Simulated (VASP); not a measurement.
A run of VASP 6.6.1 is set up as follows.

The input INCAR:

```
SYSTEM = Ni
PREC = Accurate
ENCUT = 600
EDIFF = 1E-6
ISMEAR = -1
SIGMA = 0.05
LREAL = .FALSE.
LASPH = .TRUE.
NELM = 100
ALGO = Normal
ISIF = 3
LWAVE = .FALSE.
LCHARG = .FALSE.
GGA = PE
IBRION = 2
NSW = 60
EDIFFG = -0.005
```

File KPOINTS:

```
Automatic mesh
0
G
  21 21 21
  0 0 0
```

The input POSCAR:

```
Ni
1.0
    0.0000000000      1.7597012234      1.7597012234
    1.7597012234      0.0000000000      1.7597012234
    1.7597012234      1.7597012234      0.0000000000
Ni
1
Direct
    0.0000000000      0.0000000000      0.0000000000
```

Potentials or basis: VASP PAW PBE potentials, release 64 (Ni).

The run is started by

```console
$ cat potpaw_PBE.64/Ni/POTCAR > POTCAR
$ mpirun -np 1 vasp_std > vasp.out
```

(1) Estimate the space group after relaxing (to 0.1 Å).

(2) What does it give for the band gap on the k mesh?

(3) Estimate the relaxed volume.

## Answers

(1) Fm-3m (No. 225).

(2) zero (bands 5 and 6 overlap by 0.96 eV).

(3) 10.82 Å³/atom.

Caveat: the run has no spin polarisation.

The PBE cell relaxation behind this took 45 s (wall time) on one MPI rank of AMD EPYC 7R43 (Zen 3). The host was shared with other jobs, which can slow a run.
